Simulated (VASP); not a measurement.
Zr: single point with PBEsol

The system is Zr.

```xyz
2
Lattice="3.1834 0.0000 0.0000 -1.5917 2.7569 0.0000 0.0000 0.0000 5.1176" Properties=species:S:1:pos:R:3 pbc="T T T"
Zr    0.0000    1.8380    1.2794
Zr    1.5917    0.9190    3.8382
```

- Program: VASP 6.6.1
- Task: single point
- Functional: PBEsol
- Potentials or basis: VASP PAW PBE potentials, release 64 (Zr_sv)
- Cutoff: 520 eV
- k mesh: 15 × 15 × 8
- Occupations: gaussian, width 0.1 eV
- Spin: no spin polarisation

The pressure is 0.1 GPa and the band gap on the k mesh is zero (bands 12 and 13 overlap by 1.31 eV).

Levels at points of the mesh, in eV from the Fermi level:
```
           k point  band 9  band 10  band 11  band 12  band 13  band 14  band 15  band 16
(0.00, 0.00, 0.00)   -5.75    -3.16     0.86     0.86     0.93     1.23     1.57     1.57
(0.00, 0.00, 0.50)   -4.02    -4.02    -0.02    -0.02     0.78     0.78     0.78     0.78
```

It took 100 s on 1 thread of Intel(R) Xeon(R) Platinum 8488C (Sapphire Rapids) (shared host), peak memory 0.22 GiB.

Caveat: the PAW data sets were made with another functional, which shifts forces and pressure a little.
